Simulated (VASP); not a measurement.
A run of VASP 6.6.1:

File POSCAR:

```
AlGaN2
1.0
    3.2012969537      0.0000000000      0.0000000000
    0.0000000000      3.1456596842      0.0000000000
    0.0000000000      0.0000000000      4.3683202229
Al Ga N
1 1 2
Direct
    0.5000000000      0.5000000000      0.4988884499
    0.0000000000      0.0000000000     -0.0013568447
    0.5000000000      0.0000000000      0.7399991328
    0.0000000000      0.5000000000      0.2624692620
```

File INCAR.step1:

```
PREC     = Accurate       # precision mode
ENCUT    = 520            # plane-wave cutoff, eV
ISMEAR   = 0              # smearing method
SIGMA    = 0.02           # smearing width, eV
LREAL    = F              # projectors in reciprocal space
LASPH    = T              # aspherical terms in the spheres
NELM     = 80             # most SCF steps
NBANDS   = 21             # bands
GGA      = PE             # functional
ALGO     = Normal         # electronic algorithm
EDIFF    = 1E-4           # SCF threshold, eV
LWAVE    = T              # write WAVECAR
LCHARG   = F              # write CHGCAR
```

INCAR.step2

```
PREC     = Accurate       # precision mode
ENCUT    = 520            # plane-wave cutoff, eV
EDIFF    = 1E-6           # SCF threshold, eV
ISMEAR   = 0              # smearing method
SIGMA    = 0.02           # smearing width, eV
LREAL    = F              # projectors in reciprocal space
LASPH    = T              # aspherical terms in the spheres
NELM     = 80             # most SCF steps
ALGO     = Normal         # electronic algorithm
ISIF     = 2              # what is computed and relaxed
LWAVE    = F              # write WAVECAR
LCHARG   = T              # write CHGCAR
METAGGA  = R2SCAN         # meta-GGA
LMIXTAU  = T            
LELF     = T              # ELF
LVHAR    = T            
NBANDS   = 21             # bands
ISTART   = 1
```

File KPOINTS:

```
Automatic mesh
0
Gamma
  8 8 6
```

Potentials or basis: VASP PAW PBE potentials, release 64 (Al, Ga_d, N).

Command:

```sh
$ cat potpaw_PBE.64/Al/POTCAR potpaw_PBE.64/Ga_d/POTCAR potpaw_PBE.64/N/POTCAR > POTCAR
$ cp INCAR.step1 INCAR
$ mpirun -np 1 vasp_std > vasp.out
$ cp INCAR.step2 INCAR
$ mpirun -np 1 vasp_std > vasp.out
```

Hardware: 1 thread of Intel(R) Xeon(R) Platinum 8375C CPU @ 2.90GHz (Ice Lake) (shared host).

Task: Estimate the wall time of this run.

Result: Run time: 2.5 min on 1 thread of Intel(R) Xeon(R) Platinum 8375C CPU @ 2.90GHz (Ice Lake), with other jobs on the host, peak memory 0.23 GiB. Counts: k points 100.
